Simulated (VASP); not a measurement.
# Na (P6_3/mmc) in VASP: notebook, part 2 of 3

VASP 6.6.1.

**5. Single point, PBE (strain +0.025 along x and y, +0.050 along z)**

INCAR

```
  PREC = Accurate
  ENCUT = 520
  EDIFF = 1E-6
  ISMEAR = 0
  SIGMA = 0.15
  LREAL = False
  LASPH = True
  NELM = 100
  ALGO = Fast
  ISIF = 2
  LWAVE = False
  LCHARG = False
  GGA = PE
  NBANDS = 14
```

KPOINTS

```
Automatic mesh
0
Gamma
  15 15 8
```

POSCAR

```
Na
1.0
    3.8611760225      0.0000000000      0.0000000000
   -1.9305880113      3.3438765240      0.0000000000
    0.0000000000      0.0000000000      6.4617000000
Na
2
Direct
    0.3333333333      0.6666666667      0.2500000000
    0.6666666667      0.3333333333      0.7500000000
```

Potentials or basis: VASP PAW PBE potentials, release 64 (Na_pv).

Command:

```console
$ cat potpaw_PBE.64/Na_pv/POTCAR > POTCAR
$ mpirun -np 1 vasp_std > vasp.out
```

OUTCAR:

```text
PREC = Accurate
   ENCUT = 520
   EDIFF = 1E-6
   ISMEAR = 0
   LREAL = False
   LASPH = True
   NELM = 100
   ISIF = 2
   GGA = PE

 ion  position               nearest neighbor table
   1  0.333  0.667  0.250-
   2  0.667  0.333  0.750-

  LATTYP: Found a hexagonal cell.
 ALAT       =     3.8611760225
 C/A-ratio  =     1.6735056787

  Lattice vectors:

 A1 = (   3.8611760225,   0.0000000000,   0.0000000000)
 A2 = (  -1.9305880113,   3.3438765240,   0.0000000000)
 A3 = (   0.0000000000,   0.0000000000,   6.4617000000)

Analysis of symmetry for initial positions (statically):
=====================================================================
 Subroutine PRICEL returns:
 Original cell was already a primitive cell.

 Routine SETGRP: Setting up the symmetry group for a
 hexagonal supercell.

 Subroutine GETGRP returns: Found 24 space group operations
 (whereof 12 operations were pure point group operations)
 out of a pool of 24 trial point group operations.

The static configuration has the point symmetry D_3d.
 The point group associated with its full space group is D_6h.

Analysis of symmetry for dynamics (positions and initial velocities):
=====================================================================
 Subroutine PRICEL returns:
 Original cell was already a primitive cell.

 Routine SETGRP: Setting up the symmetry group for a
 hexagonal supercell.

 Subroutine GETGRP returns: Found 24 space group operations
 (whereof 12 operations were pure point group operations)
 out of a pool of 24 trial point group operations.

The dynamic configuration has the point symmetry D_3d.
 The point group associated with its full space group is D_6h.

 Subroutine INISYM returns: Found 24 space group operations
 (whereof 12 operations are pure point group operations),
 and found     1 'primitive' translations

----------------------------------------------------------------------------------------

                                     Primitive cell

  volume of cell :      83.4289

  direct lattice vectors                    reciprocal lattice vectors
     3.861176023  0.000000000  0.000000000     0.258988452  0.149527052  0.000000000
    -1.930588011  3.343876524  0.000000000     0.000000000  0.299054105  0.000000000
     0.000000000  0.000000000  6.461700000     0.000000000  0.000000000  0.154758036

  length of vectors
     3.861176023  3.861176023  6.461700000     0.299054105  0.299054105  0.154758036

  position of ions in fractional coordinates (direct lattice)
     0.333333333  0.666666667  0.250000000
     0.666666667  0.333333333  0.750000000

  ion indices of the primitive-cell ions
   primitive index   ion index
                 1           1
                 2           2

----------------------------------------------------------------------------------------

 KPOINTS: Automatic mesh

Automatic generation of k-mesh.
 Grid dimensions read from file:
 generate k-points for:   15   15    8

 Generating k-lattice:

[... 40 lines left out ...]
  0.333333  0.200000  0.000000     12.000000
  0.400000  0.200000  0.000000      6.000000
 [... further k-points ...]
   k-points           NKPTS =    135   k-points in BZ     NKDIM =    135   number of bands    NBANDS=     14
   number of dos      NEDOS =    301   number of ions     NIONS =      2
   total plane-waves  NPLWV =  43200
   dimension x,y,z NGX =    30 NGY =   30 NGZ =   48
   dimension x,y,z NGXF=    60 NGYF=   60 NGZF=   96
   ions per type =               2
   NGX,Y,Z   is equivalent  to a cutoff of  12.92, 12.92, 12.35 a.u.
   NGXF,Y,Z  is equivalent  to a cutoff of  25.83, 25.83, 24.70 a.u.
 SYSTEM =  unknown system
   PREC   = accura    normal or accurate (medium, high low for compatibility)
   ISTART =      0    job   : 0-new  1-cont  2-samecut
   ICHARG =      2    charge: 1-file 2-atom 10-const
   ISPIN  =      1    spin polarized calculation?
   LNONCOLLINEAR =      F non collinear calculations
   LSORBIT =      F    spin-orbit coupling
   LASPH  =      T    aspherical Exc in radial PAW
   ENCUT  =  520.0 eV  38.22 Ry    6.18 a.u.   7.18  7.18 12.01*2*pi/ulx,y,z
   NELM   =    100;   NELMIN=  2; NELMDL= -5     # of ELM steps
   EDIFF  = 0.1E-05   stopping-criterion for ELM
   LREAL  =      F    real-space projection
   EDIFFG = 0.1E-04   stopping-criterion for IOM
   NSW    =      0    number of steps for IOM
   IBRION =     -1    ionic relax: 0-MD 1-quasi-New 2-CG
   NFREE  =      0    steps in history (QN), initial steepest desc. (CG)
   ISIF   =      2    stress and relaxation
   ISYM   =      2    0-nonsym 1-usesym 2-fastsym
   POTIM  = 0.5000    time-step for ionic-motion
   TEBEG  =    0.0;   TEEND  =   0.0 temperature during run
   PSTRESS=    0.0 pullay stress
   NELECT =      14.0000    total number of electrons
   NUPDOWN=      -1.0000    fix difference up-down
   EMIN   =  10.00;   EMAX   =-10.00  energy-range for DOS
   EFERMI =   0.00;   METHOD = LEGACY
   ISMEAR =     0;   SIGMA  =   0.15  broadening in eV -4-tet -1-fermi 0-gaus
   EFERMI_NEDOS =   21; number of points for ismear=-14 and -15
   IALGO  =     68    algorithm
   IMIX   =      4    mixing-type and parameters
     AMIX     =   0.40;   BMIX     =  1.00
     AMIX_MAG =   1.60;   BMIX_MAG =  1.00
  volume/ion in A,a.u.               =      41.71       281.50
  Fermi-wavevector in a.u.,A,eV,Ry     =   0.902981  1.706387 11.093847  0.815375
  Thomas-Fermi vector in A             =   2.026251
   LORBIT       =      0    0 simple, 1 ext, 2 COOP (PROOUT), +10 PAW based schemes
   GGA     = PE    functional components
   LHFCALC =     F    Hartree Fock is set to
   AEXX    =    0.0000 exact exchange contribution
   IVDW    =     0    specifies the selected vdW correction
   LEPSILON=     F    determine dielectric tensor
   LRPA    =     F    only Hartree local field effects (RPA)
 non-spin polarized calculation
 RMM-DIIS sequential band-by-band and
 Gauss-broadening in eV      SIGMA  =   0.15
  energy-cutoff  :      520.00
  volume of cell :       83.43
 maximum number of plane-waves:      2268
 NGX is ok and might be reduce to    30

 number of electron      13.9999971 magnetization

 Free energy of the ion-electron system (eV)
  ---------------------------------------------------
  ext. energy  EPLUGINS =         0.00000000
  ---------------------------------------------------
  free energy    TOTEN  =        -2.60321994 eV

  energy without entropy =       -2.59037674  energy(sigma->0) =       -2.59679834

 E-fermi :   0.0210     XC(G=0):  -6.2025

 val. band max:        0.0058979397   @ k =   0.2000   0.2000   0.3750
 cond. band min:       0.0353718376   @ k =   0.4000   0.0000   0.5000
 fundamental gap:      0.0294738979
 Fermi energy:         0.0210232536

 k-point     1 :       0.0000    0.0000    0.0000
  band No.  band energies     occupation
      1     -25.0063      2.00000
      2     -24.9889      2.00000
      3     -24.9889      2.00000
      4     -24.9861      2.00000
      5     -24.9861      2.00000
      6     -24.9852      2.00000
      7      -3.0288      2.00000
      8       0.4628      0.00003
      9       0.7124      0.00000
     10       9.5366      0.00000
     11       9.5366      0.00000
     12       9.7790      0.00000
     13       9.7860      0.00000
     14       9.7860      0.00000
[... 377 lines left out ...]
      1     -25.0056      2.00000
      2     -25.0026      2.00000
      3     -24.9979      2.00000
      4     -24.9952      2.00000
      5     -24.9940      2.00000
      6     -24.9910      2.00000
      7       0.6870      0.00000
      8       0.7711      0.00000
      9       3.1726      0.00000
     10       3.9600      0.00000
     11       4.0324      0.00000
     12       4.2623      0.00000
     13       5.1691      0.00000
     14       6.5481      0.00000

 [... further k-points ...]

------------------------ aborting loop because EDIFF is reached ----------------------------------------

  FORCE on cell =-STRESS in cart. coord.  units (eV):
  Direction    XX          YY          ZZ          XY          YZ          ZX
  --------------------------------------------------------------------------------------
  -------------------------------------------------------------------------------------
  Total       -0.3384244     -0.3384244     -0.4577122      0.0000000     -0.0000000     -0.0000000
  in kB       -6.4991368     -6.4991368     -8.7899509      0.0000000     -0.0000000     -0.0000000
  external PRESSURE =      -7.2627415 kB  Pullay stress =       0.0000000 kB

 VOLUME and BASIS-vectors are now :
 -----------------------------------------------------------------------------
  energy-cutoff  :      520.00
  volume of cell :       83.43
      direct lattice vectors                 reciprocal lattice vectors
     3.861176023  0.000000000  0.000000000     0.258988452  0.149527052  0.000000000
    -1.930588011  3.343876524  0.000000000     0.000000000  0.299054105  0.000000000
     0.000000000  0.000000000  6.461700000     0.000000000  0.000000000  0.154758036

 POSITION                                       TOTAL-FORCE (eV/Angst)
 -----------------------------------------------------------------------------------
     -0.00000      2.22925      1.61543         0.000000     -0.000000      0.000000
      1.93059      1.11463      4.84628        -0.000000      0.000000      0.000000
 -----------------------------------------------------------------------------------
    total drift:                               -0.000000      0.000000     -0.000000

  FREE ENERGIE OF THE ION-ELECTRON SYSTEM (eV)
  ---------------------------------------------------
  free  energy   TOTEN  =        -2.6032199407 eV

  energy  without entropy=       -2.5903767410  energy(sigma->0) =       -2.59679834
```

OSZICAR:

```text
N       E                     dE             d eps       ncg     rms          rms(c)
DAV:   1     0.980667602271E+02    0.98067E+02   -0.75261E+03  3780   0.928E+02
DAV:   2     0.126674790412E+01   -0.96800E+02   -0.95871E+02  4002   0.267E+02
DAV:   3    -0.254881562929E+01   -0.38156E+01   -0.38126E+01  4692   0.619E+01
DAV:   4    -0.260255700774E+01   -0.53741E-01   -0.53739E-01  4356   0.783E+00
DAV:   5    -0.260379540786E+01   -0.12384E-02   -0.12384E-02  4704   0.123E+00    0.280E-01
RMM:   6    -0.260346712742E+01    0.32828E-03   -0.84196E-04  4765   0.323E-01    0.190E-01
RMM:   7    -0.260320682991E+01    0.26030E-03   -0.16197E-03  4787   0.360E-01    0.221E-02
RMM:   8    -0.260320921289E+01   -0.23830E-05   -0.35139E-04  4903   0.334E-01    0.692E-03
RMM:   9    -0.260321652582E+01   -0.73129E-05   -0.81112E-05  5158   0.103E-01    0.380E-03
RMM:  10    -0.260321990835E+01   -0.33825E-05   -0.27267E-05  4998   0.899E-02    0.334E-03
RMM:  11    -0.260321994072E+01   -0.32365E-07   -0.96572E-06  4867   0.372E-02
   1 F= -.26032199E+01 E0= -.25967983E+01  d E =-.128432E-01
```

Wall time 3 min (1 thread of Oxide Virtual Turin-like, shared host); peak memory 0.23 GiB.

What came out:

* Free energy: -2.6032 eV
* Pressure: -0.7 GPa
* Band gap on the k mesh: zero (bands 7 and 8 overlap by 4.11 eV)

Stress tensor (GPa, compression positive):
```
-0.65  0.00  0.00
 0.00 -0.65  0.00
 0.00  0.00 -0.88
```

Levels at points of the mesh, in eV from the Fermi level:
```csv
k point,band 4,band 5,band 6,band 7,band 8,band 9,band 10,band 11
"(0.00, 0.00, 0.00)",-25.01,-25.01,-25.01,-3.05,0.44,0.69,9.52,9.52
"(0.00, 0.00, 0.50)",-25.01,-25.01,-25.01,-2.13,-2.13,4.88,4.88,10.06
```

Caveat: the cell differs from its parent crystal (strain +0.025 along x and y, +0.050 along z).

(Continued in part 3 of 3.)

The gap in the log of VASP goes by the Fermi energy; the results here count the filled bands.